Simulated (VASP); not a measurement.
# GaF (Pm-3m) in VASP: single point with PBE

Aim: the single point of GaF with PBE.

Everything below comes from runs of VASP 6.6.1. Logs are shortened: lines on timing, memory, paths and dates and some standing lists are left out, and cuts for length are marked.

## (1) The cell of the first run

The structure is cubic, space group Pm-3m (No. 221). The conventional cell has a = 3.169 Å, b = 3.169 Å, c = 3.169 Å, α = 90.00°, β = 90.00°, γ = 90.00°. Within 3.6 Å of Ga (site symmetry m-3m) lie 8 F at 2.74 Å and 6 Ga at 3.17 Å. Within 3.6 Å of F (site symmetry m-3m) lie 8 Ga at 2.74 Å and 6 F at 3.17 Å.

The cell was generated, and may not be a known phase.

## (2) Single point, PBE

INCAR reads:

```
ALGO = Normal
EDIFF = 1E-6
ENCUT = 600
GGA = PE
GGA_COMPAT = F
ISIF = 2
ISMEAR = 0
LASPH = T
LCHARG = T
LELF = T
LREAL = F
LVHAR = T
LWAVE = F
NBANDS = 17
NELM = 120
PREC = Accurate
SIGMA = 0.1
```

KPOINTS reads:

```
k-points
0
Gamma
  6 6 6
```

POSCAR reads:

```
GaF
1.0
    3.1689794641      0.0000000000      0.0000000000
    0.0000000000      3.1689794641      0.0000000000
    0.0000000000      0.0000000000      3.1689794641
Ga F
1 1
Direct
    0.0000000000      0.0000000000      0.0000000000
    0.5000000000      0.5000000000      0.5000000000
```

Potentials or basis: VASP PAW PBE potentials, release 64 (Ga_d, F).

Command:

```
> cat potpaw_PBE.64/Ga_d/POTCAR potpaw_PBE.64/F/POTCAR > POTCAR
> mpirun -np 1 vasp_std > vasp.out
```

OUTCAR:

```text
EDIFF = 1E-6
   ENCUT = 600
   GGA = PE
   ISIF = 2
   ISMEAR = 0
   LASPH = T
   LREAL = F
   NELM = 120
   PREC = Accurate

 ion  position               nearest neighbor table
   1  0.000  0.000  0.000-
   2  0.500  0.500  0.500-

  LATTYP: Found a simple cubic cell.
 ALAT       =     3.1689794641

  Lattice vectors:

 A1 = (   3.1689794641,   0.0000000000,   0.0000000000)
 A2 = (   0.0000000000,   3.1689794641,   0.0000000000)
 A3 = (   0.0000000000,   0.0000000000,   3.1689794641)

Analysis of symmetry for initial positions (statically):
=====================================================================
 Subroutine PRICEL returns:
 Original cell was already a primitive cell.

 Routine SETGRP: Setting up the symmetry group for a
 simple cubic supercell.

 Subroutine GETGRP returns: Found 48 space group operations
 (whereof 48 operations were pure point group operations)
 out of a pool of 48 trial point group operations.

The static configuration has the point symmetry O_h .

Analysis of symmetry for dynamics (positions and initial velocities):
=====================================================================
 Subroutine PRICEL returns:
 Original cell was already a primitive cell.

 Routine SETGRP: Setting up the symmetry group for a
 simple cubic supercell.

 Subroutine GETGRP returns: Found 48 space group operations
 (whereof 48 operations were pure point group operations)
 out of a pool of 48 trial point group operations.

The dynamic configuration has the point symmetry O_h .

 Subroutine INISYM returns: Found 48 space group operations
 (whereof 48 operations are pure point group operations),
 and found     1 'primitive' translations

----------------------------------------------------------------------------------------

                                     Primitive cell

  volume of cell :      31.8243

  direct lattice vectors                    reciprocal lattice vectors
     3.168979464  0.000000000  0.000000000     0.315559003  0.000000000  0.000000000
     0.000000000  3.168979464  0.000000000     0.000000000  0.315559003  0.000000000
     0.000000000  0.000000000  3.168979464     0.000000000  0.000000000  0.315559003

  length of vectors
     3.168979464  3.168979464  3.168979464     0.315559003  0.315559003  0.315559003

  position of ions in fractional coordinates (direct lattice)
     0.000000000  0.000000000  0.000000000
     0.500000000  0.500000000  0.500000000

  ion indices of the primitive-cell ions
   primitive index   ion index
[... 68 lines left out ...]
   NELM   =    120;   NELMIN=  2; NELMDL= -5     # of ELM steps
   EDIFF  = 0.1E-05   stopping-criterion for ELM
   LREAL  =      F    real-space projection
   EDIFFG = 0.1E-04   stopping-criterion for IOM
   NSW    =      0    number of steps for IOM
   IBRION =     -1    ionic relax: 0-MD 1-quasi-New 2-CG
   NFREE  =      0    steps in history (QN), initial steepest desc. (CG)
   ISIF   =      2    stress and relaxation
   ISYM   =      2    0-nonsym 1-usesym 2-fastsym
   POTIM  = 0.5000    time-step for ionic-motion
   TEBEG  =    0.0;   TEEND  =   0.0 temperature during run
   PSTRESS=    0.0 pullay stress
   NELECT =      20.0000    total number of electrons
   NUPDOWN=      -1.0000    fix difference up-down
   EMIN   =  10.00;   EMAX   =-10.00  energy-range for DOS
   EFERMI =   0.00;   METHOD = LEGACY
   ISMEAR =     0;   SIGMA  =   0.10  broadening in eV -4-tet -1-fermi 0-gaus
   EFERMI_NEDOS =   21; number of points for ismear=-14 and -15
   IALGO  =     38    algorithm
   IMIX   =      4    mixing-type and parameters
     AMIX     =   0.40;   BMIX     =  1.00
     AMIX_MAG =   1.60;   BMIX_MAG =  1.00
  volume/ion in A,a.u.               =      15.91       107.38
  Fermi-wavevector in a.u.,A,eV,Ry     =   1.402271  2.649909 26.754020  1.966365
  Thomas-Fermi vector in A             =   2.525050
   LORBIT       =      0    0 simple, 1 ext, 2 COOP (PROOUT), +10 PAW based schemes
   GGA     = PE    functional components
   LHFCALC =     F    Hartree Fock is set to
   AEXX    =    0.0000 exact exchange contribution
   IVDW    =     0    specifies the selected vdW correction
   LEPSILON=     F    determine dielectric tensor
   LRPA    =     F    only Hartree local field effects (RPA)
 non-spin polarized calculation
 Gauss-broadening in eV      SIGMA  =   0.10
  energy-cutoff  :      600.00
  volume of cell :       31.82
 maximum number of plane-waves:      1080
 NGX is ok and might be reduce to    28
   NGX = 13   NGY = 13   NGZ = 13

 number of electron      19.9999996 magnetization

 Free energy of the ion-electron system (eV)
  ---------------------------------------------------
  ext. energy  EPLUGINS =         0.00000000
  ---------------------------------------------------
  free energy    TOTEN  =        -7.43071543 eV

  energy without entropy =       -7.43067826  energy(sigma->0) =       -7.43069685

 E-fermi :   2.7137     XC(G=0): -10.0666

 val. band max:        2.5491735944   @ k =   0.5000   0.5000   0.5000
 cond. band min:       2.9055640988   @ k =   0.5000   0.0000   0.0000
 fundamental gap:      0.3563905044
 Fermi energy:         2.7136983799

 k-point     1 :       0.0000    0.0000    0.0000
  band No.  band energies     occupation
      1     -19.6651      2.00000
      2     -11.7502      2.00000
      3     -11.7502      2.00000
      4     -11.5839      2.00000
      5     -11.5839      2.00000
      6     -11.5839      2.00000
[... 377 lines left out ...]
      4     -11.6921      2.00000
      5     -11.5437      2.00000
      6     -11.5437      2.00000
[... 9 lines left out ...]
     16      14.4960      0.00000
     17      22.8949      0.00000

------------------------ aborting loop because EDIFF is reached ----------------------------------------

  FORCE on cell =-STRESS in cart. coord.  units (eV):
  Direction    XX          YY          ZZ          XY          YZ          ZX
  --------------------------------------------------------------------------------------
  -------------------------------------------------------------------------------------
  Total       -0.0479810     -0.0479810     -0.0479810      0.0000000     -0.0000000     -0.0000000
  in kB       -2.4155810     -2.4155810     -2.4155810      0.0000000     -0.0000000     -0.0000000
  external PRESSURE =      -2.4155810 kB  Pullay stress =       0.0000000 kB

 VOLUME and BASIS-vectors are now :
 -----------------------------------------------------------------------------
  energy-cutoff  :      600.00
  volume of cell :       31.82
      direct lattice vectors                 reciprocal lattice vectors
     3.168979464  0.000000000  0.000000000     0.315559003  0.000000000  0.000000000
     0.000000000  3.168979464  0.000000000     0.000000000  0.315559003  0.000000000
     0.000000000  0.000000000  3.168979464     0.000000000  0.000000000  0.315559003

 POSITION                                       TOTAL-FORCE (eV/Angst)
 -----------------------------------------------------------------------------------
      0.00000      0.00000      0.00000         0.000000      0.000000      0.000000
      1.58449      1.58449      1.58449         0.000000      0.000000      0.000000
 -----------------------------------------------------------------------------------
    total drift:                               -0.000000      0.000000      0.000000

  FREE ENERGIE OF THE ION-ELECTRON SYSTEM (eV)
  ---------------------------------------------------
  free  energy   TOTEN  =        -7.4307154338 eV

  energy  without entropy=       -7.4306782594  energy(sigma->0) =       -7.43069685
```

OSZICAR:

```text
N       E                     dE             d eps       ncg     rms          rms(c)
DAV:   1     0.133709773280E+03    0.13371E+03   -0.11572E+04   720   0.211E+03
DAV:   2     0.286791737683E+01   -0.13084E+03   -0.12290E+03   752   0.370E+02
DAV:   3    -0.836236411592E+01   -0.11230E+02   -0.11172E+02   737   0.937E+01
DAV:   4    -0.851588735201E+01   -0.15352E+00   -0.15347E+00   806   0.114E+01
DAV:   5    -0.851815549648E+01   -0.22681E-02   -0.22680E-02   800   0.122E+00    0.571E+00
DAV:   6    -0.749335553315E+01    0.10248E+01   -0.37700E+00   777   0.161E+01    0.240E+00
DAV:   7    -0.745076999902E+01    0.42586E-01   -0.27885E-01   703   0.397E+00    0.102E+00
DAV:   8    -0.743225314794E+01    0.18517E-01   -0.87464E-02   765   0.251E+00    0.345E-01
DAV:   9    -0.743047865022E+01    0.17745E-02   -0.68523E-03   733   0.599E-01    0.932E-02
DAV:  10    -0.743074517604E+01   -0.26653E-03   -0.32320E-04   758   0.207E-01    0.342E-02
DAV:  11    -0.743071500745E+01    0.30169E-04   -0.80028E-05   768   0.963E-02    0.652E-03
DAV:  12    -0.743071543379E+01   -0.42634E-06   -0.63269E-06   780   0.222E-02
   1 F= -.74307154E+01 E0= -.74306968E+01  d E =-.371744E-04
```

stdout:

```text
POSCAR found type information on POSCAR GaF
 POSCAR found :  2 types and       2 ions
 scaLAPACK will be used
 LDA part: xc-table for (Slater+PW92), standard interpolation
 POSCAR, INCAR and KPOINTS ok, starting setup
 FFT: planning ... GRIDC
 FFT: planning ... GRID_SOFT
 FFT: planning ... GRID
 WAVECAR not read
 entering main loop
```

It took 11 s on 1 thread of Intel Xeon 8481C, shared host; peak memory 0.16 GiB.

What came out:

| Quantity | Value |
| --- | --- |
| Free energy | -7.4307 eV |
| Pressure | -0.2 GPa |
| Band gap on the k mesh | 0.36 eV (least direct gap 1.13 eV) |
